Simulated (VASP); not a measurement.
# WS2 (g.b) in VASP: single point with PBEsol+D4

Aim: the single point of WS2 (g.b) with PBEsol+D4.

Program: VASP 6.6.1. These are calculated values, not measurements. Logs are shortened: lines on timing, memory, paths and dates and some standing lists are left out, and cuts for length are marked.

### Step 1. The cell of the first run

The cell holds a slab with vacuum, 3 atoms: a = 3.128 Å, b = 3.128 Å, c = 24.460 Å, α = 90.00°, β = 90.00°, γ = 120.00°.

### Step 2. Single point, PBEsol+D4

Contents of INCAR:

```
SYSTEM = WS2
ALGO = Normal ; DIPOL = 0.5 0.5 0.623
EDIFF = 1E-6 ; ENCUT = 400
GGA = PS ; GGA_COMPAT = .FALSE.
IDIPOL = 3 ; ISIF = 2
ISMEAR = 0 ; IVDW = 13
LASPH = .TRUE. ; LCHARG = .FALSE.
LDIPOL = .TRUE. ; LREAL = .FALSE.
LWAVE = .FALSE. ; NBANDS = 20
NELM = 120 ; NELMDL = -8
PREC = Accurate ; SIGMA = 0.04
```

Contents of KPOINTS:

```
k-points
0
G
  12 12 1
  0 0 0
```

Contents of POSCAR:

```
WS2
1.0
    3.1279545967      0.0000000000      0.0000000000
   -1.5639772983      2.7088881426      0.0000000000
    0.0000000000      0.0000000000     24.4600000000
S W
2 1
Direct
    0.0000000000      0.0000000000      0.5590074467
    0.0000000000      0.0000000000      0.6874090391
    0.3333333333      0.6666666667      0.6231470942
```

Potentials or basis: VASP PAW PBE potentials, release 64 (S, W_sv).

Command:

```
$ cat potpaw_PBE.64/S/POTCAR potpaw_PBE.64/W_sv/POTCAR > POTCAR
$ mpirun -np 1 vasp_std > vasp.out
```

OUTCAR:

```text
SYSTEM = WS2
   EDIFF = 1E-6
   ENCUT = 400
   GGA = PS
   ISIF = 2
   ISMEAR = 0
   IVDW = 13
   LASPH = .TRUE.
   LREAL = .FALSE.
   NELM = 120
   NELMDL = -8
   PREC = Accurate

 ion  position               nearest neighbor table
   1  0.000  0.000  0.559-   3 2.39   3 2.39   3 2.39
   2  0.000  0.000  0.687-   3 2.39   3 2.39   3 2.39
   3  0.333  0.667  0.623-   1 2.39   1 2.39   1 2.39   2 2.39   2 2.39   2 2.39

  LATTYP: Found a hexagonal cell.
 ALAT       =     3.1279545967
 C/A-ratio  =     7.8198066001

  Lattice vectors:

 A1 = (   3.1279545967,   0.0000000000,   0.0000000000)
 A2 = (  -1.5639772983,   2.7088881426,   0.0000000000)
 A3 = (   0.0000000000,   0.0000000000,  24.4600000000)

Analysis of symmetry for initial positions (statically):
=====================================================================
 Subroutine PRICEL returns:
 Original cell was already a primitive cell.

 Routine SETGRP: Setting up the symmetry group for a
 hexagonal supercell.

 Subroutine GETGRP returns: Found  6 space group operations
 (whereof  6 operations were pure point group operations)
 out of a pool of 24 trial point group operations.

The static configuration has the point symmetry C_3v.

Analysis of symmetry for dynamics (positions and initial velocities):
=====================================================================
 Subroutine PRICEL returns:
 Original cell was already a primitive cell.

 Routine SETGRP: Setting up the symmetry group for a
 hexagonal supercell.

 Subroutine GETGRP returns: Found  6 space group operations
 (whereof  6 operations were pure point group operations)
 out of a pool of 24 trial point group operations.

The dynamic configuration has the point symmetry C_3v.

 Subroutine INISYM returns: Found  6 space group operations
 (whereof  6 operations are pure point group operations),
 and found     1 'primitive' translations

----------------------------------------------------------------------------------------

                                     Primitive cell

  volume of cell :     207.2564

  direct lattice vectors                    reciprocal lattice vectors
     3.127954597  0.000000000  0.000000000     0.319697735  0.184577573  0.000000000
    -1.563977298  2.708888143  0.000000000     0.000000000  0.369155147  0.000000000
     0.000000000  0.000000000 24.460000000     0.000000000  0.000000000  0.040883074

  length of vectors
     3.127954597  3.127954597 24.460000000     0.369155147  0.369155147  0.040883074

  position of ions in fractional coordinates (direct lattice)
     0.000000000  0.000000000  0.559007447
     0.000000000  0.000000000  0.687409039
     0.333333333  0.666666667  0.623147094

  ion indices of the primitive-cell ions
   primitive index   ion index
                 1           1
                 2           2
                 3           3

----------------------------------------------------------------------------------------

 KPOINTS: k-points

Automatic generation of k-mesh.
 Grid dimensions read from file:
 generate k-points for:   12   12    1

 Generating k-lattice:

  Cartesian coordinates                     Fractional coordinates (reciprocal lattice)
     0.026641478  0.015381464  0.000000000     0.083333333  0.000000000  0.000000000
     0.000000000  0.030762929  0.000000000     0.000000000  0.083333333  0.000000000
     0.000000000  0.000000000  0.040883074     0.000000000  0.000000000  1.000000000

  Length of vectors
     0.030762929  0.030762929  0.040883074

  Shift w.r.t. Gamma in fractional coordinates (k-lattice)
     0.000000000  0.000000000  0.000000000

 Subroutine IBZKPT returns following result:
 ===========================================

 Found     19 irreducible k-points:

 Following reciprocal coordinates:
            Coordinates               Weight
  0.000000  0.000000  0.000000      1.000000
  0.083333  0.000000  0.000000      6.000000
  0.166667 -0.000000  0.000000      6.000000
  0.250000  0.000000  0.000000      6.000000
  0.333333  0.000000  0.000000      6.000000
  0.416667  0.000000  0.000000      6.000000
[... 11 lines left out ...]
  0.333333  0.250000  0.000000     12.000000
  0.333333  0.333333  0.000000      2.000000
   k-points           NKPTS =     19   k-points in BZ     NKDIM =     19   number of bands    NBANDS=     20
   number of dos      NEDOS =    301   number of ions     NIONS =      3
   total plane-waves  NPLWV =  64000
   dimension x,y,z NGX =    20 NGY =   20 NGZ =  160
   dimension x,y,z NGXF=    40 NGYF=   40 NGZF=  320
   ions per type =               2   1
   NGX,Y,Z   is equivalent  to a cutoff of  10.63, 10.63, 10.87 a.u.
   NGXF,Y,Z  is equivalent  to a cutoff of  21.26, 21.26, 21.75 a.u.
 SYSTEM =  WS2
   PREC   = accura    normal or accurate (medium, high low for compatibility)
   ISTART =      0    job   : 0-new  1-cont  2-samecut
   ICHARG =      2    charge: 1-file 2-atom 10-const
   ISPIN  =      1    spin polarized calculation?
   LNONCOLLINEAR =      F non collinear calculations
   LSORBIT =      F    spin-orbit coupling
   LASPH  =      T    aspherical Exc in radial PAW
   ENCUT  =  400.0 eV  29.40 Ry    5.42 a.u.   5.10  5.10 39.89*2*pi/ulx,y,z
   NELM   =    120;   NELMIN=  2; NELMDL= -8     # of ELM steps
   EDIFF  = 0.1E-05   stopping-criterion for ELM
   LREAL  =      F    real-space projection
   EDIFFG = 0.1E-04   stopping-criterion for IOM
   NSW    =      0    number of steps for IOM
   IBRION =     -1    ionic relax: 0-MD 1-quasi-New 2-CG
   NFREE  =      0    steps in history (QN), initial steepest desc. (CG)
   ISIF   =      2    stress and relaxation
   ISYM   =      2    0-nonsym 1-usesym 2-fastsym
   POTIM  = 0.5000    time-step for ionic-motion
   TEBEG  =    0.0;   TEEND  =   0.0 temperature during run
   PSTRESS=    0.0 pullay stress
   NELECT =      26.0000    total number of electrons
   NUPDOWN=      -1.0000    fix difference up-down
   EMIN   =  10.00;   EMAX   =-10.00  energy-range for DOS
   EFERMI =   0.00;   METHOD = LEGACY
   ISMEAR =     0;   SIGMA  =   0.04  broadening in eV -4-tet -1-fermi 0-gaus
   EFERMI_NEDOS =   21; number of points for ismear=-14 and -15
   IALGO  =     38    algorithm
   IMIX   =      4    mixing-type and parameters
     AMIX     =   0.40;   BMIX     =  1.00
     AMIX_MAG =   1.60;   BMIX_MAG =  1.00
  volume/ion in A,a.u.               =      69.09       466.21
  Fermi-wavevector in a.u.,A,eV,Ry     =   0.819527  1.548682  9.138007  0.671625
  Thomas-Fermi vector in A             =   1.930348
   LORBIT       =      0    0 simple, 1 ext, 2 COOP (PROOUT), +10 PAW based schemes
   GGA     = PS    functional components
   LHFCALC =     F    Hartree Fock is set to
   AEXX    =    0.0000 exact exchange contribution
   IVDW    =    13    specifies the selected vdW correction
   LEPSILON=     F    determine dielectric tensor
   LRPA    =     F    only Hartree local field effects (RPA)
 non-spin polarized calculation
 Gauss-broadening in eV      SIGMA  =   0.04
  energy-cutoff  :      400.00
  volume of cell :      207.26
 maximum number of plane-waves:      3795
   NGX = 11   NGY = 11   NGZ = 79

 dipolmoment           0.000000      0.000000      0.000013 electrons x Angstroem

 number of electron      25.9999997 magnetization

 dipolmoment           0.000000      0.000000     -0.000083 electrons x Angstroem

 Free energy of the ion-electron system (eV)
  ---------------------------------------------------
  ext. energy  EPLUGINS =         0.00000000
  ---------------------------------------------------
  free energy    TOTEN  =       -25.24366937 eV

  energy without entropy =      -25.24366937  energy(sigma->0) =      -25.24366937

 E-fermi :  -2.3065     XC(G=0):  -3.2274

 val. band max:       -2.4950255843   @ k =   0.3333   0.3333   0.0000
 cond. band min:      -0.4937435296   @ k =   0.1667   0.1667   0.0000
 fundamental gap:      2.0012820547
 Fermi energy:        -2.3064670317

 k-point     1 :       0.0000    0.0000    0.0000
  band No.  band energies     occupation
      1     -76.3771      2.00000
      2     -40.6709      2.00000
      3     -40.4549      2.00000
      4     -40.4549      2.00000
      5     -17.4541      2.00000
      6     -15.7558      2.00000
[... 12 lines left out ...]
     19       2.9029      0.00000
     20       3.1812      0.00000

 k-point     2 :       0.0833    0.0000    0.0000
  band No.  band energies     occupation
      1     -76.3756      2.00000
      2     -40.6659      2.00000
      3     -40.4827      2.00000
      4     -40.4613      2.00000
      5     -17.3302      2.00000
      6     -15.7096      2.00000
[... 12 lines left out ...]
     19       3.0461      0.00000
     20       3.4624      0.00000

 k-point     3 :       0.1667   -0.0000    0.0000
  band No.  band energies     occupation
      1     -76.3716      2.00000
      2     -40.6521      2.00000
      3     -40.5581      2.00000
      4     -40.4788      2.00000
      5     -16.9768      2.00000
      6     -15.5783      2.00000
[... 12 lines left out ...]
     19       3.4623      0.00000
     20       3.9389      0.00000

 k-point     4 :       0.2500    0.0000    0.0000
  band No.  band energies     occupation
      1     -76.3662      2.00000
      2     -40.6595      2.00000
      3     -40.6332      2.00000
      4     -40.5026      2.00000
      5     -16.4496      2.00000
      6     -15.3845      2.00000
[... 314 lines left out ...]
 k-point    18 :       0.3333    0.2500    0.0000
  band No.  band energies     occupation
      1     -76.3533      2.00000
      2     -40.7880      2.00000
      3     -40.6673      2.00000
      4     -40.5882      2.00000
      5     -14.8676      2.00000
      6     -14.7840      2.00000
[... 12 lines left out ...]
     19       5.3743      0.00000
     20       6.7086      0.00000

 k-point    19 :       0.3333    0.3333    0.0000
  band No.  band energies     occupation
      1     -76.3526      2.00000
      2     -40.7557      2.00000
      3     -40.7164      2.00000
      4     -40.5856      2.00000
      5     -14.7627      2.00000
      6     -14.7349      2.00000
[... 12 lines left out ...]
     19       4.7577      0.00000
     20       6.8873      0.00000

------------------------ aborting loop because EDIFF is reached ----------------------------------------

 vacuum level on the upper side and lower side of the slab       (xc-potential included)        -0.009        -0.008

  DFT-D4 for vdW energy calculation

  Edisp (eV):   -0.52618

  FORCE on cell =-STRESS in cart. coord.  units (eV):
  Direction    XX          YY          ZZ          XY          YZ          ZX
  --------------------------------------------------------------------------------------
  -------------------------------------------------------------------------------------
  Total       0.14988     0.14988     0.10657     0.00000     0.00000     0.00000
  in kB       1.15861     1.15861     0.82382     0.00000     0.00000     0.00000
  external pressure =        1.05 kB  Pullay stress =        0.00 kB

 VOLUME and BASIS-vectors are now :
 -----------------------------------------------------------------------------
  energy-cutoff  :      400.00
  volume of cell :      207.26
      direct lattice vectors                 reciprocal lattice vectors
     3.127954597  0.000000000  0.000000000     0.319697735  0.184577573  0.000000000
    -1.563977298  2.708888143  0.000000000     0.000000000  0.369155147  0.000000000
     0.000000000  0.000000000 24.460000000     0.000000000  0.000000000  0.040883074

 POSITION                                       TOTAL-FORCE (eV/Angst)
 -----------------------------------------------------------------------------------
      0.00000      0.00000     13.67332        -0.000000      0.000000     -0.065671
      0.00000      0.00000     16.81403         0.000000     -0.000000      0.014485
     -0.00000      1.80593     15.24218        -0.000000     -0.000000      0.051186
 -----------------------------------------------------------------------------------
    total drift:                                0.000001     -0.000000      0.000084

  FREE ENERGIE OF THE ION-ELECTRON SYSTEM (eV)
  ---------------------------------------------------
  free  energy   TOTEN  =       -25.7698509981 eV

  energy  without entropy=      -25.7698509981  energy(sigma->0) =      -25.76985100

 vacuum level on the upper side and lower side of the slab         3.182         3.183
```

Run time: 68 s. Hardware: 1 thread of Intel Xeon Platinum 8375C at 2.90GHz (Ice Lake), shared host; peak memory 0.25 GiB.

What came out:

* Free energy: -25.7699 eV
* Largest force: 0.066 eV/Å
* Band gap on the k mesh: 2.00 eV, indirect (least direct gap 2.02 eV)
* Dispersion energy per atom: -0.175 eV

Forces in eV/Å, atoms in the order of the input:
```
S    0.000  0.000 -0.066
S    0.000  0.000  0.014
W    0.000  0.000  0.051
```

Levels at points of the mesh, in eV from the valence-band top:
```
           k point  band 9  band 10  band 11  band 12  band 13  band 14  band 15  band 16  band 17  band 18
(0.00, 0.00, 0.00)   -2.83    -2.26    -1.53    -1.53    -0.20     3.04     3.04     3.20     3.20     5.15
(0.50, 0.00, 0.00)   -4.56    -3.44    -2.24    -1.15    -0.98     3.09     3.47     4.10     4.90     5.23
```

Caveat: the PAW data sets were made with another functional, which shifts forces and pressure a little; spin-orbit coupling is left out, which moves the levels of the heavy elements.
